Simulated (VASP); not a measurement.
Input of a VASP 6.6.1 run:

File POSCAR:

```
Ti2C
1.0
    1.4620308914      0.8441039287      5.0618992869
   -1.4620308914      0.8441039287      5.0618992869
    0.0000000000     -1.6882078575      5.0618992869
Ti C
2 1
Direct
    0.2452135240      0.2452135240      0.2452135240
    0.7547864760      0.7547864760      0.7547864760
    0.5000000000      0.5000000000      0.5000000000
```

File INCAR.step1:

```
PREC = Accurate ; ENCUT = 520
ISMEAR = 0 ; SIGMA = 0.15
LREAL = F ; LASPH = T
NELM = 100 ; NBANDS = 21
GGA = PE ; ALGO = Normal
EDIFF = 1E-4 ; LWAVE = T
LCHARG = F
```

File INCAR.step2:

```
PREC = Accurate ; ENCUT = 520
EDIFF = 1E-6 ; ISMEAR = 0
SIGMA = 0.15 ; LREAL = F
LASPH = T ; NELM = 100
ALGO = Normal ; ISIF = 2
LWAVE = F ; LCHARG = F
METAGGA = R2SCAN ; LMIXTAU = T
NBANDS = 21 ; ISTART = 1
```

The input KPOINTS:

```
regular mesh
0
Gamma
  18 18 18
```

Potentials or basis: VASP PAW PBE potentials, release 64 (Ti_sv, C).

Run with:

```bash
$ cat potpaw_PBE.64/Ti_sv/POTCAR potpaw_PBE.64/C/POTCAR > POTCAR
$ cp INCAR.step1 INCAR
$ mpirun -np 1 vasp_std > vasp.out
$ cp INCAR.step2 INCAR
$ mpirun -np 1 vasp_std > vasp.out
```

Question: Estimate the band gap on the k mesh.

Answer: Zero (bands 14 and 15 overlap by 0.90 eV).

Question: Predict the pressure.

Answer: 13.2 GPa.

Question: What does it give for the largest force?

Answer: 0.207 eV/Å.

Stress tensor (GPa, compression positive):
```
21.74  0.00  0.00
 0.00 21.74  0.00
 0.00  0.00 -3.79
```

Caveat: the cell differs from its parent crystal (strain -0.050 along x and y, +0.050 along z); the stress differs along the axes, from -4 to 22 GPa; the PAW data sets were made with another functional, which shifts forces and pressure a little.

Run time: the r2SCAN single point behind this (3 atoms in its input) needed 56 min on one MPI rank of Intel Xeon 8259CL. The host was shared, so the time is rough.
